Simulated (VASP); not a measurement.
Set up this calculation in VASP 6.6.1, as the native input.

* Task: single point
* Functional: PBEsol
* Potentials or basis: VASP PAW PBE potentials, release 64 (Cm, Cr_pv, Si)
* Cutoff: 520 eV
* k mesh: 8 × 8 × 8
* Occupations: gaussian, width 0.05 eV
* Spin: collinear spin, ferrimagnetic start
* Starting moments: [7.24, -2.96, 0.0] μB
* Dipole correction: no
* Further INCAR settings: ALGO = Normal; EDIFF = 1e-06; NBANDS = 28

The structure of CmCrSi lies in POSCAR:

```
CmCrSi
1.0
    4.2361610523      0.0000000000      0.0000000000
   -2.1180805262      3.6686230858      0.0000000000
    0.0000000000      0.0000000000      3.6772276077
Cm Cr Si
1 1 1
Direct
    0.0000000000      0.0000000000      0.0000000000
    0.6666666667      0.3333333333      0.5000000000
    0.3333333333      0.6666666667      0.5000000000
```

These files were run (other wordings do the same):

INCAR

```
SYSTEM = CmCrSi
  PREC = Accurate
  ENCUT = 520
  EDIFF = 1E-6
  ISMEAR = 0
  SIGMA = 0.05
  LREAL = .FALSE.
  LASPH = .TRUE.
  NELM = 150
  ALGO = Normal
  ISIF = 2
  LWAVE = .FALSE.
  LCHARG = .FALSE.
  ISPIN = 2
  MAGMOM = 7.24 -2.96 0
  LORBIT = 11
  LMAXMIX = 6
  GGA = PS
  NBANDS = 28
```

KPOINTS

```
Automatic mesh
0
G
  8 8 8
  0 0 0
```

Potentials or basis: VASP PAW PBE potentials, release 64 (Cm, Cr_pv, Si).

The run is started by

```bash
$ cat potpaw_PBE.64/Cm/POTCAR potpaw_PBE.64/Cr_pv/POTCAR potpaw_PBE.64/Si/POTCAR > POTCAR
$ mpirun -np 1 vasp_std > vasp.out
```

It gave:

```
Pressure                                              : -6.3 GPa
Net moment                                            : -7.34 μB per cell
Site moments                                          : Cm -6.60; Cr -0.45; Si +0.05 μB
Valence electrons inside the program's atomic spheres : Cm 16.26; Cr 10.82; Si 1.67
```

Caveat: the magnetic or orbital state may not be the lowest; the stress differs along the axes, from -9 to -1 GPa; the PAW data sets were made with another functional, which shifts forces and pressure a little.

It took 5.5 min on 1 thread of Intel(R) Xeon(R) Platinum 8488C (Sapphire Rapids), on a shared host, peak memory 0.32 GiB.
